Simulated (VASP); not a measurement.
# La2O (P6/mmm) in VASP: notebook

Runs on La2O. Level: PBE. Tasks: single point.

Program: VASP 6.6.1. These are calculated values, not measurements. Logs are shortened: lines on timing, memory, paths and dates and some standing lists are left out, and cuts for length are marked.

## (1) The cell of the first run

It takes space group P6/mmm (No. 191, hexagonal). Conventional cell: a = 4.917 Å, b = 4.917 Å, c = 3.120 Å, α = 90.00°, β = 90.00°, γ = 120.00°. La (site symmetry -6m2) has 5 La at 2.84 to 3.12 Å and 6 O at 3.24 Å within 3.7 Å. O (site symmetry 6/mmm) has 2 O at 3.12 Å and 12 La at 3.24 Å within 4.1 Å.

The cell was generated, and may not be a known phase.

## (2) Single point, PBE

Input file INCAR:

```
SYSTEM = La2O
PREC = Accurate
ENCUT = 600
EDIFF = 1E-6
ISMEAR = 0
SIGMA = 0.2
LREAL = .FALSE.
LASPH = .TRUE.
NELM = 200
ALGO = Normal
ISIF = 2
LWAVE = .FALSE.
LCHARG = .TRUE.
GGA = PE
LELF = .TRUE.
LVHAR = .TRUE.
NBANDS = 21
GGA_COMPAT = .FALSE.
LMAXMIX = 6
```

Input file KPOINTS:

```
regular mesh
0
G
  5 5 6
  0 0 0
```

Input file POSCAR:

```
La2O
1.0
    4.9168828684      0.0000000000      0.0000000000
   -2.4584414342      4.2581454715      0.0000000000
    0.0000000000      0.0000000000      3.1195672428
La O
2 1
Direct
    0.3333333333      0.6666666667      0.5000000000
    0.6666666667      0.3333333333      0.5000000000
    0.0000000000      0.0000000000      0.0000000000
```

Potentials or basis: VASP PAW PBE potentials, release 64 (La, O).

The run is started by

```sh
$ cat potpaw_PBE.64/La/POTCAR potpaw_PBE.64/O/POTCAR > POTCAR
$ mpirun -np 1 vasp_std > vasp.out
```

OUTCAR:

```text
SYSTEM = La2O
   PREC = Accurate
   ENCUT = 600
   EDIFF = 1E-6
   ISMEAR = 0
   LREAL = .FALSE.
   LASPH = .TRUE.
   NELM = 200
   ISIF = 2
   GGA = PE

 ion  position               nearest neighbor table
   1  0.333  0.667  0.500-   2 2.84   2 2.84   2 2.84
   2  0.667  0.333  0.500-   1 2.84   1 2.84   1 2.84
   3  0.000  0.000  0.000-

  LATTYP: Found a hexagonal cell.
 ALAT       =     4.9168828684
 C/A-ratio  =     0.6344603535

  Lattice vectors:

 A1 = (   4.9168828684,   0.0000000000,   0.0000000000)
 A2 = (  -2.4584414342,   4.2581454715,   0.0000000000)
 A3 = (   0.0000000000,   0.0000000000,   3.1195672428)

Analysis of symmetry for initial positions (statically):
=====================================================================
 Subroutine PRICEL returns:
 Original cell was already a primitive cell.

 Routine SETGRP: Setting up the symmetry group for a
 hexagonal supercell.

 Subroutine GETGRP returns: Found 24 space group operations
 (whereof 24 operations were pure point group operations)
 out of a pool of 24 trial point group operations.

The static configuration has the point symmetry D_6h.

Analysis of symmetry for dynamics (positions and initial velocities):
=====================================================================
 Subroutine PRICEL returns:
 Original cell was already a primitive cell.

 Routine SETGRP: Setting up the symmetry group for a
 hexagonal supercell.

 Subroutine GETGRP returns: Found 24 space group operations
 (whereof 24 operations were pure point group operations)
 out of a pool of 24 trial point group operations.

The dynamic configuration has the point symmetry D_6h.

 Subroutine INISYM returns: Found 24 space group operations
 (whereof 24 operations are pure point group operations),
 and found     1 'primitive' translations

----------------------------------------------------------------------------------------

                                     Primitive cell

  volume of cell :      65.3138

  direct lattice vectors                    reciprocal lattice vectors
     4.916882868  0.000000000  0.000000000     0.203380887  0.117422010  0.000000000
    -2.458441434  4.258145471  0.000000000     0.000000000  0.234844020  0.000000000
     0.000000000  0.000000000  3.119567243     0.000000000  0.000000000  0.320557283

  length of vectors
     4.916882868  4.916882868  3.119567243     0.234844020  0.234844020  0.320557283

  position of ions in fractional coordinates (direct lattice)
     0.333333333  0.666666667  0.500000000
     0.666666667  0.333333333  0.500000000
     0.000000000  0.000000000  0.000000000

  ion indices of the primitive-cell ions
   primitive index   ion index
                 1           1
                 2           2
                 3           3

----------------------------------------------------------------------------------------

 KPOINTS: regular mesh

Automatic generation of k-mesh.
 Grid dimensions read from file:
 generate k-points for:    5    5    6

 Generating k-lattice:

  Cartesian coordinates                     Fractional coordinates (reciprocal lattice)
     0.040676177  0.023484402  0.000000000     0.200000000  0.000000000  0.000000000
     0.000000000  0.046968804  0.000000000     0.000000000  0.200000000  0.000000000
     0.000000000  0.000000000  0.053426214     0.000000000  0.000000000  0.166666667

  Length of vectors
     0.046968804  0.046968804  0.053426214

  Shift w.r.t. Gamma in fractional coordinates (k-lattice)
     0.000000000  0.000000000  0.000000000

 Subroutine IBZKPT returns following result:
 ===========================================

 Found     20 irreducible k-points:

 Following reciprocal coordinates:
            Coordinates               Weight
  0.000000  0.000000  0.000000      1.000000
  0.200000  0.000000  0.000000      6.000000
  0.400000  0.000000  0.000000      6.000000
  0.200000  0.200000  0.000000      6.000000
  0.400000  0.200000  0.000000      6.000000
  0.000000  0.000000  0.166667      2.000000
[... 12 lines left out ...]
  0.200000  0.200000  0.500000      6.000000
  0.400000  0.200000  0.500000      6.000000
   k-points           NKPTS =     20   k-points in BZ     NKDIM =     20   number of bands    NBANDS=     21
   number of dos      NEDOS =    301   number of ions     NIONS =      3
   total plane-waves  NPLWV =  44800
   dimension x,y,z NGX =    40 NGY =   40 NGZ =   28
   dimension x,y,z NGXF=    80 NGYF=   80 NGZF=   56
   ions per type =               2   1
   NGX,Y,Z   is equivalent  to a cutoff of  13.52, 13.52, 14.92 a.u.
   NGXF,Y,Z  is equivalent  to a cutoff of  27.05, 27.05, 29.84 a.u.
 SYSTEM =  La2O
   PREC   = accura    normal or accurate (medium, high low for compatibility)
   ISTART =      0    job   : 0-new  1-cont  2-samecut
   ICHARG =      2    charge: 1-file 2-atom 10-const
   ISPIN  =      1    spin polarized calculation?
   LNONCOLLINEAR =      F non collinear calculations
   LSORBIT =      F    spin-orbit coupling
   LASPH  =      T    aspherical Exc in radial PAW
   ENCUT  =  600.0 eV  44.10 Ry    6.64 a.u.   9.82  9.82  6.23*2*pi/ulx,y,z
   NELM   =    200;   NELMIN=  2; NELMDL= -5     # of ELM steps
   EDIFF  = 0.1E-05   stopping-criterion for ELM
   LREAL  =      F    real-space projection
   EDIFFG = 0.1E-04   stopping-criterion for IOM
   NSW    =      0    number of steps for IOM
   IBRION =     -1    ionic relax: 0-MD 1-quasi-New 2-CG
   NFREE  =      0    steps in history (QN), initial steepest desc. (CG)
   ISIF   =      2    stress and relaxation
   ISYM   =      2    0-nonsym 1-usesym 2-fastsym
   POTIM  = 0.5000    time-step for ionic-motion
   TEBEG  =    0.0;   TEEND  =   0.0 temperature during run
   PSTRESS=    0.0 pullay stress
   NELECT =      28.0000    total number of electrons
   NUPDOWN=      -1.0000    fix difference up-down
   EMIN   =  10.00;   EMAX   =-10.00  energy-range for DOS
   EFERMI =   0.00;   METHOD = LEGACY
   ISMEAR =     0;   SIGMA  =   0.20  broadening in eV -4-tet -1-fermi 0-gaus
   EFERMI_NEDOS =   21; number of points for ismear=-14 and -15
   IALGO  =     38    algorithm
   IMIX   =      4    mixing-type and parameters
     AMIX     =   0.40;   BMIX     =  1.00
     AMIX_MAG =   1.60;   BMIX_MAG =  1.00
  volume/ion in A,a.u.               =      21.77       146.92
  Fermi-wavevector in a.u.,A,eV,Ry     =   1.234410  2.332696 20.732108  1.523767
  Thomas-Fermi vector in A             =   2.369101
   LORBIT       =      0    0 simple, 1 ext, 2 COOP (PROOUT), +10 PAW based schemes
   GGA     = PE    functional components
   LHFCALC =     F    Hartree Fock is set to
   AEXX    =    0.0000 exact exchange contribution
   IVDW    =     0    specifies the selected vdW correction
   LEPSILON=     F    determine dielectric tensor
   LRPA    =     F    only Hartree local field effects (RPA)
 non-spin polarized calculation
 Gauss-broadening in eV      SIGMA  =   0.20
  energy-cutoff  :      600.00
  volume of cell :       65.31
 maximum number of plane-waves:      2194
 NGX is ok and might be reduce to    40

 number of electron      27.9999997 magnetization

 Free energy of the ion-electron system (eV)
  ---------------------------------------------------
  ext. energy  EPLUGINS =         0.00000000
  ---------------------------------------------------
  free energy    TOTEN  =       -14.63977770 eV

  energy without entropy =      -14.55470542  energy(sigma->0) =      -14.59724156

 E-fermi :   9.6709     XC(G=0): -10.6255

 val. band max:        9.6498422473   @ k =   0.2000   0.2000   0.1667
 cond. band min:       9.7327364879   @ k =   0.4000   0.0000   0.3333
 fundamental gap:      0.0828942405
 Fermi energy:         9.6709235801

 k-point     1 :       0.0000    0.0000    0.0000
  band No.  band energies     occupation
      1     -24.0880      2.00000
      2     -22.5732      2.00000
      3      -9.0177      2.00000
      4      -9.0177      2.00000
      5      -7.3214      2.00000
      6      -5.9685      2.00000
[... 13 lines left out ...]
     20      11.5296      0.00000
     21      11.5344      0.00000

 k-point     2 :       0.2000    0.0000    0.0000
  band No.  band energies     occupation
      1     -23.9783      2.00000
      2     -22.7222      2.00000
      3      -9.1270      2.00000
      4      -8.8103      2.00000
      5      -7.4103      2.00000
      6      -5.8855      2.00000
[... 13 lines left out ...]
     20      11.4174      0.00000
     21      11.5240      0.00000

 k-point     3 :       0.4000    0.0000    0.0000
  band No.  band energies     occupation
      1     -23.7129      2.00000
      2     -23.0496      2.00000
      3      -9.2833      2.00000
      4      -8.6040      2.00000
      5      -7.0988      2.00000
      6      -6.1540      2.00000
[... 13 lines left out ...]
     20      11.5130      0.00000
     21      11.6302      0.00000

 k-point     4 :       0.2000    0.2000    0.0000
  band No.  band energies     occupation
      1     -23.7802      2.00000
      2     -22.9705      2.00000
      3      -9.3893      2.00000
      4      -8.3253      2.00000
      5      -7.4063      2.00000
      6      -6.1029      2.00000
[... 13 lines left out ...]
     20      11.5828      0.00000
     21      11.6107      0.00000

 k-point     5 :       0.4000    0.2000    0.0000
  band No.  band energies     occupation
      1     -23.5445      2.00000
      2     -23.2367      2.00000
      3      -9.5521      2.00000
      4      -7.9717      2.00000
      5      -6.9779      2.00000
      6      -6.8063      2.00000
[... 13 lines left out ...]
     20      11.6634      0.00000
     21      11.6928      0.00000
[... 286 lines left out ...]
     20      11.5540      0.00000
     21      11.7929      0.00000

 k-point    18 :       0.4000    0.0000    0.5000
  band No.  band energies     occupation
      1     -23.2799      2.00000
      2     -22.6244      2.00000
      3      -8.8320      2.00000
      4      -8.6530      2.00000
      5      -8.0212      2.00000
      6      -7.9064      2.00000
[... 13 lines left out ...]
     20      11.3756      0.00000
     21      11.8528      0.00000

 k-point    19 :       0.2000    0.2000    0.5000
  band No.  band energies     occupation
      1     -23.3463      2.00000
      2     -22.5464      2.00000
      3      -8.8590      2.00000
      4      -8.7433      2.00000
      5      -7.9235      2.00000
      6      -7.8943      2.00000
[... 13 lines left out ...]
     20      11.6530      0.00000
     21      11.8337      0.00000

 k-point    20 :       0.4000    0.2000    0.5000
  band No.  band energies     occupation
      1     -23.1136      2.00000
      2     -22.8093      2.00000
      3      -8.9662      2.00000
      4      -8.4625      2.00000
      5      -8.1872      2.00000
      6      -7.4149      2.00000
[... 13 lines left out ...]
     20      11.7524      0.00000
     21      11.8675      0.00000

------------------------ aborting loop because EDIFF is reached ----------------------------------------

  FORCE on cell =-STRESS in cart. coord.  units (eV):
  Direction    XX          YY          ZZ          XY          YZ          ZX
  --------------------------------------------------------------------------------------
  -------------------------------------------------------------------------------------
  Total       -0.1063421     -0.1063421     -0.1808473     -0.0000000     -0.0000000      0.0000000
  in kB       -2.6086228     -2.6086228     -4.4362703     -0.0000000     -0.0000000      0.0000000
  external PRESSURE =      -3.2178386 kB  Pullay stress =       0.0000000 kB

 VOLUME and BASIS-vectors are now :
 -----------------------------------------------------------------------------
  energy-cutoff  :      600.00
  volume of cell :       65.31
      direct lattice vectors                 reciprocal lattice vectors
     4.916882868  0.000000000  0.000000000     0.203380887  0.117422010  0.000000000
    -2.458441434  4.258145471  0.000000000     0.000000000  0.234844020  0.000000000
     0.000000000  0.000000000  3.119567243     0.000000000  0.000000000  0.320557283

 POSITION                                       TOTAL-FORCE (eV/Angst)
 -----------------------------------------------------------------------------------
     -0.00000      2.83876      1.55978        -0.000000     -0.000000      0.000000
      2.45844      1.41938      1.55978         0.000000      0.000000     -0.000000
      0.00000      0.00000      0.00000        -0.000000      0.000000     -0.000000
 -----------------------------------------------------------------------------------
    total drift:                                0.000000     -0.000000      0.000000

  FREE ENERGIE OF THE ION-ELECTRON SYSTEM (eV)
  ---------------------------------------------------
  free  energy   TOTEN  =       -14.6397776973 eV

  energy  without entropy=      -14.5547054250  energy(sigma->0) =      -14.59724156
```

It took 34 s on 1 thread of Intel Xeon 8481C, shared host; peak memory 0.23 GiB.

Results:

```yaml
Free_energy: -14.6398 eV
Pressure: -0.3 GPa
Band_gap_on_the_k_mesh: zero (bands 14 and 15 overlap by 0.92 eV)
```

Stress tensor (GPa, compression positive):
```
-0.26  0.00  0.00
 0.00 -0.26  0.00
 0.00  0.00 -0.44
```

Caveat: spin-orbit coupling is left out, which moves the levels of the heavy elements.

## (3) Single point, PBE

This run uses another cell than the first one, of 23.80 Å³/atom.

Input file INCAR:

```
SYSTEM = La2O
ALGO = Normal ; EDIFF = 1E-6
ENCUT = 600 ; GGA = PE
GGA_COMPAT = .FALSE. ; ISIF = 2
ISMEAR = 0 ; LASPH = .TRUE.
LCHARG = .TRUE. ; LELF = .TRUE.
LMAXMIX = 6 ; LREAL = .FALSE.
LVHAR = .TRUE. ; LWAVE = .FALSE.
NBANDS = 21 ; NELM = 200
PREC = Accurate ; SIGMA = 0.2
```

Input file KPOINTS:

```
k-points
0
G
  5 5 6
  0 0 0
```

Input file POSCAR:

```
La2O
1.0
    4.8835843265      0.0000000000      0.0000000000
   -2.4417921632      4.2293080883      0.0000000000
    0.0000000000      0.0000000000      3.4566849195
La O
2 1
Direct
    0.3333333333      0.6666666667      0.0000000000
    0.6666666667      0.3333333333      0.0000000000
    0.0000000000      0.0000000000      0.0000000000
```

Potentials or basis: VASP PAW PBE potentials, release 64 (La, O).

The run is started by

```sh
$ cat potpaw_PBE.64/La/POTCAR potpaw_PBE.64/O/POTCAR > POTCAR
$ mpirun -np 1 vasp_std > vasp.out
```

Wall time 50 s (1 thread of Intel Xeon 8481C, shared host); peak memory 0.23 GiB.

Results (log left out):

- Free energy: -15.9000 eV
- Pressure: -0.6 GPa
- Band gap on the k mesh: zero (bands 14 and 15 overlap by 1.35 eV)

Stress tensor (GPa, compression positive):
```
-0.85  0.00  0.00
 0.00 -0.85  0.00
 0.00  0.00 -0.02
```

Levels at points of the mesh, in eV from the Fermi level:
```
           k point  band 12  band 13  band 14  band 15  band 16  band 17
(0.00, 0.00, 0.00)    -2.34    -1.92     0.87     1.21     1.28     1.28
(0.00, 0.00, 0.50)    -3.02    -1.56    -1.56     1.06     1.06     1.08
```

Caveat: spin-orbit coupling is left out, which moves the levels of the heavy elements.

The gap in the log of VASP goes by the Fermi energy; the results here count the filled bands.